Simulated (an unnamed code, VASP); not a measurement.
Pb in VASP and in the unnamed code

INCAR

```
SYSTEM = Pb
  ALGO = Normal
  EDIFF = 1E-6
  EDIFFG = -0.04
  ENCUT = 600
  GGA = PS
  IBRION = 2
  ISIF = 3
  ISMEAR = 0
  LASPH = .True.
  LCHARG = .False.
  LREAL = .False.
  LWAVE = .False.
  NELM = 100
  NSW = 90
  PREC = Accurate
  SIGMA = 0.1
```

The input KPOINTS:

```
k-points
0
Gamma
  3 3 6
  0 0 0
```

POSCAR

```
Pb
1.0
    5.8856341892      0.0000000000      0.0000000000
   -2.9428170946      5.0971087252      0.0000000000
    0.0000000000      0.0000000000      3.6081496551
Pb
3
Direct
    0.0000000000      0.0000000000      0.0000000000
    0.3333333333      0.6666666667      0.5000000000
    0.6666666667      0.3333333333      0.5000000000
```

Input for the unnamed code:

```yaml
crystal:
  lattice:
    - [5.8856341892, 0.0, 0.0]
    - [-2.9428170946, 5.0971087252, 0.0]
    - [0.0, 0.0, 3.6081496551]
  atoms:
    - { symbol: Pb, position: [0.0, 0.0, 0.0] }
    - { symbol: Pb, position: [0.3333333333, 0.6666666667, 0.5] }
    - { symbol: Pb, position: [0.6666666667, 0.3333333333, 0.5] }
basis:
  ecutwfc: 420
kpoints:
  mp_grid: { grid: [3, 3, 6] }
hamiltonian:
  xc: pbesol
scf:
  occupations: { method: gaussian, width: 0.1 }
  lower_state_search: "off"
output:
  forces: true
  stress: true
  eigenvalues: true
relax:
  adjacent_minimum: "off"
  f_tol: 0.04
  max_steps: 70
  cell: { stress_tol: 0.4 }
```

Alike in both runs: task relaxation of cell and atoms; functional PBEsol; k mesh 3 × 3 × 6; occupations gaussian, width 0.1 eV; no spin polarisation.

|  | VASP | unnamed code |
| --- | --- | --- |
| version | VASP 6.6.1 | unnamed code |
| potentials or method | VASP PAW PBE potentials, release 64 (Pb_d), cutoff 600 eV | scalar-relativistic, plane waves, PAW |
| valence electrons in the cell | 42 | 42 |

The unnamed code gave:

- gap on the k mesh at the Fermi level, each at its own relaxed structure (eV): none
- relaxed volume (Å³/atom): 30.21
- relaxed cell length with the largest relative difference (Å): 3.325

Question: Which values does VASP return?

Answer: gap on the k mesh at the Fermi level, each at its own relaxed structure (eV): none; relaxed volume (Å³/atom): 30.17; relaxed cell length with the largest relative difference (Å): 3.331.

VASP's potentials were made for PBE, not for PBEsol. A gap of «none» marks a metal or a gap that the smearing closes.

The k mesh is coarse, so the values compare programs but aren't converged. Neither program's run includes spin-orbit coupling. Noted on VASP's run: the volume moved by over 15 %.
